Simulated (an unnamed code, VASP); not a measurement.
**HC12 in VASP and in the unnamed code**

The input INCAR:

```
SYSTEM = HC12
PREC = Accurate ; ENCUT = 520
EDIFF = 1E-6 ; ISMEAR = 0
SIGMA = 0.05 ; LREAL = Auto
LASPH = .True. ; NELM = 60
ALGO = Normal ; ISIF = 2
LWAVE = .False. ; LCHARG = .True.
LDIPOL = .True. ; IDIPOL = 3
DIPOL = 0.5 0.5 0.298 ; GGA = CA
LELF = .True. ; LVHAR = .True.
LVACPOTAV = .True. ; NBANDS = 68
```

The input KPOINTS:

```
regular mesh
0
Gamma
  6 4 1
  0 0 0
```

POSCAR

```
HC12
1.0
    4.8892663280      0.0000000000      0.0000000000
   -2.4446331640      6.7739291692      0.0000000000
    0.0000000000      0.0000000000     22.7684096771
C H
24 2
Direct
    0.4020794403      0.3041588806      0.1756820110
    0.4020794403      0.8041588805      0.1756820110
    0.9020794403      0.3041588806      0.1756820110
    0.9020794403      0.8041588805      0.1756820110
    0.1630408159      0.3260816317      0.2059829668
    0.1630408159      0.8260816317      0.2059829668
    0.6630408159      0.3260816317      0.2059829668
    0.6630408159      0.8260816317      0.2059829668
    0.1846395683      0.3692791367      0.2666259491
    0.1846395683      0.8692791367      0.2666259491
    0.6846395683      0.3692791367      0.2666259491
    0.6846395683      0.8692791367      0.2666259491
    0.4461625696      0.3923265051      0.2960492075
    0.4461625696      0.8923265051      0.2960492075
    0.9461625696      0.3923265051      0.2960492075
    0.9461625696      0.8923265051      0.2960492075
    0.4715644646      0.4431294558      0.3591099590
    0.4715644646      0.9431294558      0.3591099590
    0.9715644646      0.4431294558      0.3591099590
    0.9715644646      0.9431294558      0.3591099590
    0.2327030006      0.4654044969      0.3851129614
    0.2327030006      0.9654044969      0.3851129614
    0.7327030006      0.4654044969      0.3851129614
    0.7327030006      0.9654044969      0.3851129614
    0.2327030006      0.9202753343      0.4993062686
    0.2327030006      1.0105336595      0.4993062686
```

Input for the unnamed code:

```yaml
crystal:
  lattice:
    - [4.889266328, 0.0, 0.0]
    - [-2.444633164, 6.7739291692, 0.0]
    - [0.0, 0.0, 22.7684096771]
  atoms:
    - { symbol: C, position: [0.4020794403, 0.3041588806, 0.175682011] }
    - { symbol: C, position: [0.4020794403, 0.8041588805, 0.175682011] }
    - { symbol: C, position: [0.9020794403, 0.3041588806, 0.175682011] }
    - { symbol: C, position: [0.9020794403, 0.8041588805, 0.175682011] }
    - { symbol: C, position: [0.1630408159, 0.3260816317, 0.2059829668] }
    - { symbol: C, position: [0.1630408159, 0.8260816317, 0.2059829668] }
    - { symbol: C, position: [0.6630408159, 0.3260816317, 0.2059829668] }
    - { symbol: C, position: [0.6630408159, 0.8260816317, 0.2059829668] }
    - { symbol: C, position: [0.1846395683, 0.3692791367, 0.2666259491] }
    - { symbol: C, position: [0.1846395683, 0.8692791367, 0.2666259491] }
    - { symbol: C, position: [0.6846395683, 0.3692791367, 0.2666259491] }
    - { symbol: C, position: [0.6846395683, 0.8692791367, 0.2666259491] }
    - { symbol: C, position: [0.4461625696, 0.3923265051, 0.2960492075] }
    - { symbol: C, position: [0.4461625696, 0.8923265051, 0.2960492075] }
    - { symbol: C, position: [0.9461625696, 0.3923265051, 0.2960492075] }
    - { symbol: C, position: [0.9461625696, 0.8923265051, 0.2960492075] }
    - { symbol: C, position: [0.4715644646, 0.4431294558, 0.359109959] }
    - { symbol: C, position: [0.4715644646, 0.9431294558, 0.359109959] }
    - { symbol: C, position: [0.9715644646, 0.4431294558, 0.359109959] }
    - { symbol: C, position: [0.9715644646, 0.9431294558, 0.359109959] }
    - { symbol: C, position: [0.2327030006, 0.4654044969, 0.3851129614] }
    - { symbol: C, position: [0.2327030006, 0.9654044969, 0.3851129614] }
    - { symbol: C, position: [0.7327030006, 0.4654044969, 0.3851129614] }
    - { symbol: C, position: [0.7327030006, 0.9654044969, 0.3851129614] }
    - { symbol: H, position: [0.2327030006, 0.9202753343, 0.4993062686] }
    - { symbol: H, position: [0.2327030006, 1.0105336595, 0.4993062686] }
basis:
  ecutwfc: 420
kpoints:
  mp_grid: { grid: [6, 4, 1] }
hamiltonian:
  xc: lda
  pseudopotentials: { kind: paw, paw: { folder: soft_1 } }
scf:
  occupations: { method: gaussian, width: 0.05 }
output:
  forces: true
  eigenvalues: true
efield:
  axis: 3
  dipole_correction: true
  ramp_width: 0.04
```

Alike in both runs: task single point; functional LDA; k mesh 6 × 4 × 1; occupations gaussian, width 0.05 eV; no spin polarisation.

|  | VASP | unnamed code |
| --- | --- | --- |
| version | VASP 6.6.1 | unnamed code |
| potentials or method | VASP PAW LDA potentials, release 64 (C, H), cutoff 520 eV | scalar-relativistic, plane waves, PAW |
| valence electrons in the cell | 98 | 98 |

```tsv
	VASP	unnamed code	unnamed code less VASP
gap on the k mesh at the Fermi level (eV)	none	none	-
rms of the force components (eV/Å)	1.331	1.329	-0.0024
work function, face that differs most (eV)	7.12	7.12	+0.003
```

LDA's correlation is that of Perdew and Zunger in VASP and of Perdew and Wang (1992) in the unnamed code. Atom by atom the forces differ by 0.024 eV/Å (rms over components). A gap of «none» marks a metal or a gap that the smearing closes.

Time and hardware:

|  | VASP | unnamed code |
| --- | --- | --- |
| wall time | not given | 79 s |
| run on | 1 core | 2 threads |
| processor | Intel Xeon Platinum 8488C (Sapphire Rapids) | Arm Neoverse N1 |
| launch command | `mpirun -np 1 vasp_std > vasp.out` | `dft run input.yaml --threads 2 --pin off --max-ram 6144MiB --backend cpu --events-out ev --progress --plain --runs-dir out` |

Each run was timed once on a host shared with other jobs, which can slow it. A run may also have computed things that aren't shown. The unnamed code was a development build.
